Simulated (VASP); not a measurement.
RuBrF: single point with HSE06

System: RuBrF, a slab with vacuum.

```xyz
3
Lattice="3.5308 0.0000 0.0000 -1.7654 3.0577 0.0000 0.0000 0.0000 29.3088" Properties=species:S:1:pos:R:3 pbc="T T T"
Ru    0.0000    0.0000    9.1073
F     0.0000    2.0385   10.0731
Br    1.7654    1.0192    7.8196
```

| Property | Result |
| --- | --- |
| Program | VASP 6.6.1 |
| Task | single point |
| Functional | HSE06 |
| Potentials or basis | VASP PAW PBE potentials, release 64 (Ru_pv, F, Br) |
| Cutoff | 520 eV |
| k mesh | 6 × 6 × 1 |
| Occupations | fermi-dirac, width 0.02 eV |
| Spin | no spin polarisation |
| Dipole correction | yes |
| Grid for exact exchange (PRECFOCK) | Normal |
| Further INCAR settings | ALGO = Normal; EDIFF = 1e-06; NBANDS = 21 |
| Share of exact exchange | 0.25 |
| Screening parameter | 0.2079 1/Å |

```
Largest force          : 0.035 eV/Å
Band gap on the k mesh : 2.85 eV
```

Forces in eV/Å, atoms in the order of the input:
```
Ru   0.000  0.000  0.031
F    0.000  0.000  0.004
Br   0.000  0.000 -0.035
```

Levels at points of the mesh, in eV from the valence-band top:
| k point | band 12 | band 13 | band 14 | band 15 | band 16 | band 17 |
| --- | --- | --- | --- | --- | --- | --- |
| (0.00, 0.00, 0.00) | -0.98 | -0.98 | -0.02 | 4.01 | 4.01 | 4.68 |
| (0.50, 0.00, 0.00) | -0.88 | -0.27 | -0.18 | 3.52 | 3.92 | 7.11 |

Wall time 71 min on 1 thread of AMD EPYC 7R13 Processor (Zen 3), with other jobs on the host, peak memory 0.57 GiB.

Caveat: the PAW data sets were made with another functional, which shifts forces and pressure a little.
